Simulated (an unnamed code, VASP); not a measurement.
## Bi: VASP beside the unnamed code

The input INCAR:

```
PREC = Accurate
ENCUT = 520
EDIFF = 1E-6
ISMEAR = -1
SIGMA = 0.05
LREAL = False
LASPH = True
NELM = 80
ALGO = Fast
ISIF = 2
LWAVE = False
LCHARG = True
LELF = True
LVHAR = True
NBANDS = 38
```

Contents of KPOINTS:

```
Automatic mesh
0
Gamma
  7 7 7
```

Contents of POSCAR:

```
Bi
1.0
   -4.3589113281      4.3589113281      2.0234644129
    4.3589113281     -4.3589113281      2.0234644129
    4.3589113281      4.3589113281     -2.0234644129
Bi
4
Direct
    0.1456555000      0.3543445000      0.5000000000
    0.8543445000      0.6456555000      0.5000000000
    0.6456555000      0.1456555000      0.7913110000
    0.3543445000      0.8543445000      0.2086890000
```

File input.yaml:

```yaml
crystal:
  lattice:
    - [-4.3589113281, 4.3589113281, 2.0234644129]
    - [4.3589113281, -4.3589113281, 2.0234644129]
    - [4.3589113281, 4.3589113281, -2.0234644129]
  atoms:
    - { symbol: Bi, position: [0.1456555, 0.3543445, 0.5] }
    - { symbol: Bi, position: [0.8543445, 0.6456555, 0.5] }
    - { symbol: Bi, position: [0.6456555, 0.1456555, 0.791311] }
    - { symbol: Bi, position: [0.3543445, 0.8543445, 0.208689] }
hamiltonian:
  xc: lda
  pseudopotentials: { kind: paw }
kpoints:
  mp_grid: { grid: [7, 7, 7] }
scf:
  occupations: { method: fermi_dirac, width: 0.05 }
output:
  forces: true
  stress: true
  eigenvalues: true
  write_density: true
  write_potential: true
  elf: true
  volumetric_format: npy
```

Alike in both runs: task single point; functional LDA; k mesh 7 × 7 × 7; occupations fermi-dirac, width 0.05 eV; no spin polarisation.

```csv
,VASP,unnamed code
version,VASP 6.6.1,unnamed code
potentials or method,"VASP PAW LDA potentials, release 64 (Bi_d)",unnamed-code PAW
plane-wave cutoff (eV),520,420
valence electrons in the cell,60,60
```

VASP gave:

| Property | Result |
| --- | --- |
| gap on the k mesh at the Fermi level (eV) | none |
| pressure (GPa) | -0.4 |
| traceless stress, the component that is largest in VASP (GPa) | 0.18 |
| rms of the force components (eV/Å) | 0.033 |

Estimate the unnamed code's values.

gap on the k mesh at the Fermi level (eV): none; pressure (GPa): -0.5; traceless stress, the component that is largest in VASP (GPa): 0.14; rms of the force components (eV/Å): 0.026.

LDA's correlation is that of Perdew and Zunger in VASP and of Perdew and Wang (1992) in the unnamed code. Atom by atom the forces differ by 0.007 eV/Å (rms over components). A gap of «none» marks a metal or a gap that the smearing closes.

Neither program's run includes spin-orbit coupling.

Time and hardware:

- unnamed code: 4.9 s of wall time on 2 threads of an Intel Xeon Platinum 8488C (Sapphire Rapids), started by `dft run input.yaml --threads 2 --pin off --max-ram 5632MiB --backend cpu --events-out ev --progress --plain --runs-dir out`.

Each time is that of a single run on a shared host, so it is rough. A time includes anything else that the run computed. The unnamed code was a development build.
